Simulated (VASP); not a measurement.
Crystal: HfAs3.

```
CELL_PARAMETERS angstrom
4.69567 0.00000 0.00000
0.00000 4.69567 0.00000
0.00000 0.00000 4.69567
ATOMIC_POSITIONS crystal
Hf 0.00000 0.00000 0.00000
As 0.50000 0.00000 0.00000
As 0.00000 0.50000 0.00000
As 0.00000 0.00000 0.50000
```

```yaml
Program: VASP 6.6.1
Task: relaxation of cell and atoms
Functional: PBE
Potentials_or_basis: VASP PAW PBE potentials, release 64 (Hf_pv, As)
Cutoff: 500 eV
k_mesh: 4 × 4 × 4
Occupations: gaussian, width 0.1 eV
Spin: no spin polarisation
```

At the start: pressure 25.2 GPa; volume 25.88 Å³/atom.

Q: Where does the relaxation end?

A: Over 4 steps the energy falls by 526.7 meV/atom and the volume is 34.37 Å³/atom (+32.8 %); space group Pm-3m (No. 221, to 0.1 Å) before and after.

The path:
```tsv
step	energy change (eV)	largest force (eV/Å)	pressure (GPa)	volume (Å³)
1	0.0000	0.0000	25.21	103.54
2	-0.9183	0.0000	-7.59	177.35
3	-2.1059	0.0000	-0.35	138.24
4	-2.1069	0.0000	-0.07	137.48
```

Final structure:
```
Hf As
1.0
     5.16120    0.00000    0.00000
     0.00000    5.16120    0.00000
     0.00000    0.00000    5.16120
Hf As
1 3
Direct
  0.00000 0.00000 0.00000
  0.50000 0.00000 0.00000
  0.00000 0.50000 0.00000
  0.00000 0.00000 0.50000
```

Caveat: the volume moved by over 15 % at a fixed basis, so the end points are rough; an odd number of electrons without spin polarisation forces a metal; a magnetic or distorted state may lie lower.

Run time: the PBE cell relaxation behind this (4 atoms in its input) took 82 s (wall time) on one MPI rank of Intel Xeon 8481C. The command was `mpirun -np 1 vasp_std > vasp.out`. The host was shared with other jobs, which can slow a run.
